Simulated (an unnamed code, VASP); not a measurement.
## Te2W in VASP and in the unnamed code

The input INCAR:

```
ALGO = Normal
DIPOL = 0.5 0.5 0.375
EDIFF = 1E-6
ENCUT = 400
GGA = PS
GGA_COMPAT = False
IDIPOL = 3
ISIF = 2
ISMEAR = 0
IVDW = 12
LASPH = True
LCHARG = False
LDIPOL = True
LREAL = False
LWAVE = False
NBANDS = 20
NELM = 120
NELMDL = -8
PREC = Accurate
SIGMA = 0.04
```

File KPOINTS:

```
k-points
0
Gamma
  12 12 1
```

File POSCAR:

```
Te2W
1.0
    3.3921900769      0.0000000000      0.0000000000
   -1.6960950385      2.9377227810      0.0000000000
    0.0000000000      0.0000000000     25.1800000000
Te W
2 1
Direct
    0.6666666667      0.3333333333      0.3020790395
    0.6666666667      0.3333333333      0.4489883278
    0.3333333333      0.6666666667      0.3754265013
```

Input for the unnamed code:

```yaml
crystal:
  lattice:
    - [3.3921900769, 0.0, 0.0]
    - [-1.6960950385, 2.937722781, 0.0]
    - [0.0, 0.0, 25.18]
  atoms:
    - { symbol: Te, position: [0.6666666667, 0.3333333333, 0.3020790395] }
    - { symbol: W, position: [0.3333333333, 0.6666666667, 0.3754265013] }
    - { symbol: Te, position: [0.6666666667, 0.3333333333, 0.4489883278] }
basis:
  ecutwfc: 420
kpoints:
  mp_grid: { grid: [12, 12, 1] }
hamiltonian:
  xc: pbesol
  dispersion: d3bj
  pseudopotentials: { kind: paw, paw: { folder: soft_1 } }
scf:
  occupations: { method: gaussian, width: 0.04 }
  n_extra_bands: 7
  max_iter: 160
output:
  forces: true
  eigenvalues: true
efield:
  axis: 3
  dipole_correction: true
```

Alike in both runs: task single point; functional PBEsol; dispersion D3(BJ); k mesh 12 × 12 × 1; occupations gaussian, width 0.04 eV; no spin polarisation.

```csv
,VASP,unnamed code
version,VASP 6.6.1,unnamed code
potentials or method,"VASP PAW PBE potentials, release 64 (Te, W_sv), cutoff 400 eV","scalar-relativistic, plane waves, PAW"
valence electrons in the cell,26,46
```

The unnamed code gave:

| Property | Result |
| --- | --- |
| gap on the k mesh at the Fermi level (eV) | 1.25 |
| least direct gap on the mesh (eV) | 1.59 |
| rms of the force components (eV/Å) | 0.029 |

Task: Which values does VASP return?

Result: gap on the k mesh at the Fermi level (eV): 1.25; least direct gap on the mesh (eV): 1.59; rms of the force components (eV/Å): 0.030.

VASP's potentials were made for PBE, not for PBEsol, and the unnamed code warns of the same on its side. VASP's potentials hold 26 valence electrons a cell and the unnamed code's 46, so a difference there can come from the potentials and not from the codes.

Spin-orbit coupling is off throughout.

Run times:

- unnamed code: 10 s of wall time on 2 threads of an Arm Neoverse V1, started by `dft run input.yaml --threads 2 --pin off --max-ram 5120MiB --backend cpu --events-out ev --progress --plain --runs-dir out`.

Each run was timed once on a shared host, so it is rough. A time includes anything else that the run computed. The unnamed code was a development build.
